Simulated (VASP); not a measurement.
# CsH (F-43m) in VASP: elastic constants with PBEsol

Aim: the elastic constants of CsH with PBEsol.

Everything below comes from runs of VASP 6.6.1. Logs are shortened: lines on timing, memory, paths and dates and some standing lists are left out, and cuts for length are marked.

## Step 1: The cell of the first run

It takes space group F-43m (No. 216, cubic). The conventional cell has a = 6.752 Å, b = 6.752 Å, c = 6.752 Å, α = 90.00°, β = 90.00°, γ = 90.00°. Cs (site symmetry -43m) has 4 H at 2.92 Å within 3.9 Å. H (site symmetry -43m) has 4 Cs at 2.92 Å within 3.9 Å.

## Step 2: Elastic constants, PBEsol

Input file INCAR:

```
SYSTEM = CsH
  PREC = Accurate
  ENCUT = 600
  EDIFF = 1E-8
  ISMEAR = 0
  SIGMA = 0.01
  LREAL = .FALSE.
  LASPH = .TRUE.
  NELM = 100
  ALGO = Normal
  ISIF = 3
  LWAVE = .FALSE.
  LCHARG = .FALSE.
  GGA = PS
  IBRION = 6
  NFREE = 2
  POTIM = 0.015
  NSW = 1
```

Input file KPOINTS:

```
Automatic mesh
0
G
  6 6 6
  0 0 0
```

Input file POSCAR:

```
CsH
1.0
    0.0000000000      3.3758000000      3.3758000000
    3.3758000000      0.0000000000      3.3758000000
    3.3758000000      3.3758000000      0.0000000000
Cs H
1 1
Direct
    0.0000000000      0.0000000000      0.0000000000
    0.2500000000      0.2500000000      0.2500000000
```

Potentials or basis: VASP PAW PBE potentials, release 64 (Cs_sv, H).

The run is started by

```bash
$ cat potpaw_PBE.64/Cs_sv/POTCAR potpaw_PBE.64/H/POTCAR > POTCAR
$ mpirun -np 1 vasp_std > vasp.out
```

OUTCAR:

```text
SYSTEM = CsH
   PREC = Accurate
   ENCUT = 600
   EDIFF = 1E-8
   ISMEAR = 0
   LREAL = .FALSE.
   LASPH = .TRUE.
   NELM = 100
   ISIF = 3
   GGA = PS
   IBRION = 6
   NFREE = 2
   POTIM = 0.015
   NSW = 1

 ion  position               nearest neighbor table
   1  0.000  0.000  0.000-
   2  0.250  0.250  0.250-

  LATTYP: Found a face centered cubic cell.
 ALAT       =     6.7516000000

  Lattice vectors:

 A1 = (   0.0000000000,   3.3758000000,   3.3758000000)
 A2 = (   3.3758000000,   0.0000000000,   3.3758000000)
 A3 = (   3.3758000000,   3.3758000000,   0.0000000000)

Analysis of symmetry for initial positions (statically):
=====================================================================
 Subroutine PRICEL returns:
 Original cell was already a primitive cell.

 Routine SETGRP: Setting up the symmetry group for a
 face centered cubic supercell.

 Subroutine GETGRP returns: Found 24 space group operations
 (whereof 24 operations were pure point group operations)
 out of a pool of 48 trial point group operations.

The static configuration has the point symmetry T_d .

Analysis of symmetry for dynamics (positions and initial velocities):
=====================================================================
 Subroutine PRICEL returns:
 Original cell was already a primitive cell.

 Routine SETGRP: Setting up the symmetry group for a
 face centered cubic supercell.

 Subroutine GETGRP returns: Found 24 space group operations
 (whereof 24 operations were pure point group operations)
 out of a pool of 48 trial point group operations.

The dynamic configuration has the point symmetry T_d .

 Subroutine INISYM returns: Found 24 space group operations
 (whereof 24 operations are pure point group operations),
 and found     1 'primitive' translations

----------------------------------------------------------------------------------------

                                     Primitive cell

  volume of cell :      76.9414

  direct lattice vectors                    reciprocal lattice vectors
     0.000000000  3.375800000  3.375800000    -0.148113040  0.148113040  0.148113040
     3.375800000  0.000000000  3.375800000     0.148113040 -0.148113040  0.148113040
     3.375800000  3.375800000  0.000000000     0.148113040  0.148113040 -0.148113040

  length of vectors
     4.774102144  4.774102144  4.774102144     0.256539310  0.256539310  0.256539310

  position of ions in fractional coordinates (direct lattice)
     0.000000000  0.000000000  0.000000000
     0.250000000  0.250000000  0.250000000

  ion indices of the primitive-cell ions
   primitive index   ion index
                 1           1
                 2           2

----------------------------------------------------------------------------------------

 KPOINTS: Automatic mesh

Automatic generation of k-mesh.
 Grid dimensions read from file:
 generate k-points for:    6    6    6

 Generating k-lattice:

  Cartesian coordinates                     Fractional coordinates (reciprocal lattice)
    -0.024685507  0.024685507  0.024685507     0.166666667  0.000000000  0.000000000
     0.024685507 -0.024685507  0.024685507     0.000000000  0.166666667  0.000000000
     0.024685507  0.024685507 -0.024685507     0.000000000  0.000000000  0.166666667

  Length of vectors
     0.042756552  0.042756552  0.042756552

  Shift w.r.t. Gamma in fractional coordinates (k-lattice)
     0.000000000  0.000000000  0.000000000

 Subroutine IBZKPT returns following result:
 ===========================================

 Found     16 irreducible k-points:

 Following reciprocal coordinates:
            Coordinates               Weight
  0.000000  0.000000  0.000000      1.000000
  0.166667  0.000000  0.000000      8.000000
  0.333333  0.000000  0.000000      8.000000
  0.500000  0.000000  0.000000      4.000000
  0.166667  0.166667  0.000000      6.000000
  0.333333  0.166667  0.000000     24.000000
[... 8 lines left out ...]
 -0.333333  0.333333  0.166667     24.000000
 -0.333333  0.500000  0.166667     12.000000
[... 37 lines left out ...]
     AMIX     =   0.40;   BMIX     =  1.00
     AMIX_MAG =   1.60;   BMIX_MAG =  1.00
  volume/ion in A,a.u.               =      38.47       259.61
  Fermi-wavevector in a.u.,A,eV,Ry     =   0.829255  1.567065  9.356236  0.687664
  Thomas-Fermi vector in A             =   1.941771
   LORBIT       =      0    0 simple, 1 ext, 2 COOP (PROOUT), +10 PAW based schemes
   GGA     = PS    functional components
   LHFCALC =     F    Hartree Fock is set to
   AEXX    =    0.0000 exact exchange contribution
   IVDW    =     0    specifies the selected vdW correction
   LEPSILON=     F    determine dielectric tensor
   LRPA    =     F    only Hartree local field effects (RPA)
 finite differences with symmetry
 non-spin polarized calculation
 Gauss-broadening in eV      SIGMA  =   0.01
  energy-cutoff  :      600.00
  volume of cell :       76.94
 maximum number of plane-waves:      2637
 NGX is ok and might be reduce to    40
   NGX = 19   NGY = 19   NGZ = 19

--------------------------------------- Ionic step        1  -------------------------------------------

 number of electron      10.0000000 magnetization

 number of electron       9.9999999 magnetization

 Free energy of the ion-electron system (eV)
  ---------------------------------------------------
  ext. energy  EPLUGINS =         0.00000000
  ---------------------------------------------------
  free energy    TOTEN  =        -4.43543069 eV

  energy without entropy =       -4.43543069  energy(sigma->0) =       -4.43543069

------------------------ aborting loop because EDIFF is reached ----------------------------------------

  FORCE on cell =-STRESS in cart. coord.  units (eV):
  Direction    XX          YY          ZZ          XY          YZ          ZX
  --------------------------------------------------------------------------------------
  -------------------------------------------------------------------------------------
  Total        0.1670130      0.1670130      0.1670130      0.0000000      0.0000000      0.0000000
  in kB        3.4777692      3.4777692      3.4777692      0.0000000      0.0000000      0.0000000
  external PRESSURE =       3.4777692 kB  Pullay stress =       0.0000000 kB
[... 89 lines left out ...]
  FREE ENERGIE OF THE ION-ELECTRON SYSTEM (eV)
  ---------------------------------------------------
  free  energy   TOTEN  =        -4.4324644085 eV

  energy  without entropy=       -4.4324644085  energy(sigma->0) =       -4.43246441

[... ionic steps 4 to 14 ...]

--------------------------------------- Ionic step       15  -------------------------------------------

 number of electron       9.9999999 magnetization

------------------------ aborting loop because EDIFF is reached ----------------------------------------
[... 67 lines left out ...]
--------------------------------------- Ionic step       17  -------------------------------------------

 number of electron       9.9999999 magnetization

 Free energy of the ion-electron system (eV)
  ---------------------------------------------------
  ext. energy  EPLUGINS =         0.00000000
  ---------------------------------------------------
  free energy    TOTEN  =        -4.43531656 eV

  energy without entropy =       -4.43531656  energy(sigma->0) =       -4.43531656

 E-fermi :  -0.6515     XC(G=0):  -6.5227

 val. band max:       -0.7334633978   @ k =   0.5000   0.1667  -0.3333
 cond. band min:       1.9559626343   @ k =   0.5000   0.5000   0.0000
 fundamental gap:      2.6894260320
 Fermi energy:        -0.6515338690

 k-point     1 :       0.0000    0.0000    0.0000
  band No.  band energies     occupation
      1     -21.7772      2.00000
      2      -8.3836      2.00000
      3      -8.3813      2.00000
      4      -8.3790      2.00000
      5      -1.9430      2.00000
      6       3.6406      0.00000
      7       4.3511      0.00000
      8       4.3518      0.00000
      9       4.3528      0.00000
[... 265 lines left out ...]
 k-point    24 :       0.0000    0.5000    0.1667
  band No.  band energies     occupation
      1     -21.7327      2.00000
      2      -8.8858      2.00000
      3      -8.5356      2.00000
      4      -8.4737      2.00000
      5      -0.9557      2.00000
      6       2.9042      0.00000
      7       3.6275      0.00000
      8       4.6768      0.00000
      9       6.5930      0.00000

 [... further k-points ...]

------------------------ aborting loop because EDIFF is reached ----------------------------------------

  FORCE on cell =-STRESS in cart. coord.  units (eV):
  Direction    XX          YY          ZZ          XY          YZ          ZX
  --------------------------------------------------------------------------------------
  -------------------------------------------------------------------------------------
  Total        0.1670263      0.1674163      0.1674163      0.0000000      0.0220731      0.0000000
  in kB        3.4780459      3.4861665      3.4861665      0.0000000      0.4596348      0.0000000
  external PRESSURE =       3.4834596 kB  Pullay stress =       0.0000000 kB
[... 17 lines left out ...]
  FREE ENERGIE OF THE ION-ELECTRON SYSTEM (eV)
  ---------------------------------------------------
  free  energy   TOTEN  =        -4.4353165556 eV

  energy  without entropy=       -4.4353165556  energy(sigma->0) =       -4.43531656

 INTERNAL STRAIN TENSORS FROM STRAINED CELLS
 ============================================

 INTERNAL STRAIN TENSOR FOR ION    1 for displacements in x,y,z  (eV/Angst):
          X           Y           Z          XY          YZ          ZX
  --------------------------------------------------------------------------------
  x     0.00000     0.00000    -0.00000    -0.00000     1.47271    -0.00000
  y    -0.00000     0.00000    -0.00000    -0.00000    -0.00000     1.47242
  z     0.00000    -0.00000    -0.00000     1.47104     0.00000     0.00000

 INTERNAL STRAIN TENSORS FROM DISPLACED ATOMS
 ============================================

 INTERNAL STRAIN TENSOR FOR ION    1 for displacements in x,y,z  (eV/Angst):
          X           Y           Z          XY          YZ          ZX
  --------------------------------------------------------------------------------
  x    -0.00000     0.00000     0.00000     0.00000     1.47576     0.00000
  y     0.00000    -0.00000     0.00000     0.00000     0.00000     1.47576
  z     0.00000     0.00000    -0.00000     1.47576     0.00000     0.00000

 INTERNAL STRAIN TENSOR FOR ION    2 for displacements in x,y,z  (eV/Angst):
          X           Y           Z          XY          YZ          ZX
  --------------------------------------------------------------------------------
  x     0.00000     0.00000     0.00000     0.00000    -1.47025     0.00000
  y     0.00000     0.00000     0.00000     0.00000     0.00000    -1.47025
  z     0.00000     0.00000     0.00000    -1.47025     0.00000     0.00000

 Eigenvectors and eigenvalues of the dynamical matrix
 ----------------------------------------------------

   1 f  =   15.802530 THz    99.290226 2PiTHz  527.115671 cm-1    65.353984 meV
             X         Y         Z           dx          dy          dz
      0.000000  0.000000  0.000000     0.000000    0.086293    0.000000
      1.687900  1.687900  1.687900     0.000000   -0.996270    0.000000
[... 21 lines left out ...]
   6 f/i=    0.002005 THz     0.012597 2PiTHz    0.066877 cm-1     0.008292 meV
             X         Y         Z           dx          dy          dz
      0.000000  0.000000  0.000000     0.000000   -0.996270    0.000000
      1.687900  1.687900  1.687900     0.000000   -0.086293    0.000000

--------------------------------------------------------------------------------------------------------

 ELASTIC MODULI CONTR FROM IONIC RELAXATION (kBar)
 Direction    XX          YY          ZZ          XY          YZ          ZX
 --------------------------------------------------------------------------------
 XX          -0.0000      0.0000      0.0000      0.0000      0.0000      0.0000
 YY           0.0000     -0.0000      0.0000      0.0000      0.0000      0.0000
 ZZ           0.0000      0.0000     -0.0000      0.0000      0.0000      0.0000
 XY           0.0000      0.0000      0.0000    -44.6163      0.0000      0.0000
 YZ           0.0000      0.0000      0.0000      0.0000    -44.6163      0.0000
 ZX           0.0000      0.0000      0.0000      0.0000      0.0000    -44.6163
 --------------------------------------------------------------------------------

 TOTAL ELASTIC MODULI (kBar)
 Direction    XX          YY          ZZ          XY          YZ          ZX
 --------------------------------------------------------------------------------
 XX          81.9830     77.2379     77.2379      0.0000      0.0000     -0.0000
 YY          77.2379     81.9830     77.2379     -0.0000      0.0000      0.0000
 ZZ          77.2379     77.2379     81.9830      0.0000     -0.0000      0.0000
 XY           0.0000     -0.0000      0.0000     24.0345      0.0000     -0.0000
 YZ           0.0000      0.0000     -0.0000      0.0000     24.0345     -0.0000
 ZX          -0.0000      0.0000      0.0000     -0.0000     -0.0000     24.0345
 --------------------------------------------------------------------------------
```

It took 4.6 min on 1 thread of Intel Xeon 6975P-C (Granite Rapids), shared host; peak memory 0.32 GiB.

What came out:

| Item | Value |
| --- | --- |
| Elastic constants C11, C12, C44 | 9, 8, 2 GPa |
| Voigt bulk modulus | 8 GPa |
| Highest phonon frequency at Γ | 527 cm⁻¹ |

Phonon frequencies in cm⁻¹ (negative: imaginary):
```tsv
q point	frequencies
(0.000, 0.000, 0.000)	0 0 0 527 527 527
```

Elastic tensor in Voigt notation (GPa, in the Cartesian axes of the cell as first typed):
```
9 8 8 0 0 0
8 9 8 0 0 0
8 8 9 0 0 0
0 0 0 2 0 0
0 0 0 0 2 0
0 0 0 0 0 2
```

Clamped-ion elastic tensor (GPa):
```
9 8 8 0 0 0
8 9 8 0 0 0
8 8 9 0 0 0
0 0 0 7 0 0
0 0 0 0 7 0
0 0 0 0 0 7
```

Pressure term: the cell is under a pressure of 0.35 GPa, the mean of the first three numbers on OUTCAR's first "in kB" line. By convention, VASP's IBRION = 6 tables give the curvature of the energy in logarithmic strain, while the moduli and stability follow from the slopes of stress against strain. In a stressed cell the two differ by the pressure in the nine constants of the upper-left block (C11, C12, …, C33). So 0.35 GPa was added to those nine, and the others, such as C44, are unchanged. That makes C11 9 GPa in place of 8. The table in the OUTCAR excerpt is as VASP printed it.

Caveat: the PAW data sets were made with another functional, which shifts forces and pressure a little; spin-orbit coupling is left out, which moves the levels of the heavy elements.
